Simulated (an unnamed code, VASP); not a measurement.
One calculation of CdS5, two programs

Contents of INCAR:

```
SYSTEM = CdS5
  PREC = Accurate
  ENCUT = 600
  EDIFF = 1E-6
  ISMEAR = 0
  SIGMA = 0.02
  LREAL = .False.
  LASPH = .True.
  NELM = 80
  ALGO = Normal
  ISIF = 3
  LWAVE = .False.
  LCHARG = .False.
  GGA = PE
  IBRION = 2
  NSW = 100
  EDIFFG = -0.01
```

KPOINTS

```
Automatic mesh
0
Gamma
  6 6 4
  0 0 0
```

File POSCAR:

```
CdS5
1.0
    2.9722586561     -3.3696330317      0.0000000000
    2.9722586561      3.3696330317      0.0000000000
   -2.7462198023      0.0000000000      8.8335348206
Cd S
1 5
Direct
    0.0293609848      0.9706390152      0.0000000000
    0.7081467063      0.1843070330      0.6714024270
    0.9365023212      0.0634976788      0.5000000000
    0.8156929670      0.2918532937      0.3285975730
    0.5922251460      0.9359281252      0.1411650659
    0.0640718748      0.4077748540      0.8588349341
```

Input for the unnamed code:

```yaml
crystal:
  lattice:
    - [2.9722586561, -3.3696330317, 0.0]
    - [2.9722586561, 3.3696330317, 0.0]
    - [-2.7462198023, 0.0, 8.8335348206]
  atoms:
    - { symbol: Cd, position: [0.0293609848, 0.9706390152, 0.0] }
    - { symbol: S, position: [0.7081467063, 0.184307033, 0.671402427] }
    - { symbol: S, position: [0.9365023212, 0.0634976788, 0.5] }
    - { symbol: S, position: [0.815692967, 0.2918532937, 0.328597573] }
    - { symbol: S, position: [0.592225146, 0.9359281252, 0.1411650659] }
    - { symbol: S, position: [0.0640718748, 0.407774854, 0.8588349341] }
basis:
  ecutwfc: 420
kpoints:
  mp_grid: { grid: [6, 6, 4] }
hamiltonian:
  xc: pbe
scf:
  occupations: { method: gaussian, width: 0.02 }
output:
  forces: true
  stress: true
  eigenvalues: true
relax:
  adjacent_minimum: "off"
  f_tol: 0.01
  max_steps: 80
  cell: { stress_tol: 0.05 }
```

Alike in both runs: task relaxation of cell and atoms; functional PBE; k mesh 6 × 6 × 4; occupations gaussian, width 0.02 eV; no spin polarisation.

|  | VASP | unnamed code |
| --- | --- | --- |
| version | VASP 6.6.1 | unnamed code |
| potentials or method | VASP PAW PBE potentials, release 64 (Cd, S) | scalar-relativistic, plane waves, PAW |
| plane-wave cutoff (eV) | 600 | 420 |
| valence electrons in the cell | 42 | 50 |

|  | VASP | unnamed code | unnamed code less VASP |
| --- | --- | --- | --- |
| gap on the k mesh at the Fermi level, each at its own relaxed structure (eV) | 1.38 | 1.39 | +0.003 |
| relaxed volume (Å³/atom) | 29.23 | 29.23 | -0.001 |
| relaxed length of the cell vector where the two differ most in proportion (Å) | 9.242 | 9.236 | -0.0064 |

VASP's potentials hold 42 valence electrons a cell and the unnamed code's 50, so a difference there can come from the potentials and not from the codes.

How long it took:

|  | unnamed code | VASP |
| --- | --- | --- |
| wall time | 82 s | not given |
| run on | 1 thread | 1 core |
| processor | Intel Xeon 6975P-C (Granite Rapids) | Intel Xeon 8259CL |
| launch command | `dft run input.yaml --threads 1 --pin off --max-ram 2560MiB --backend cpu --events-out ev --progress --plain --runs-dir out` | `mpirun -np 1 vasp_std > vasp.out` |

Each time is that of a single run on a shared host, so it is rough. The unnamed code's time covers its whole relaxation, of 8 steps. The unnamed code was a development build.
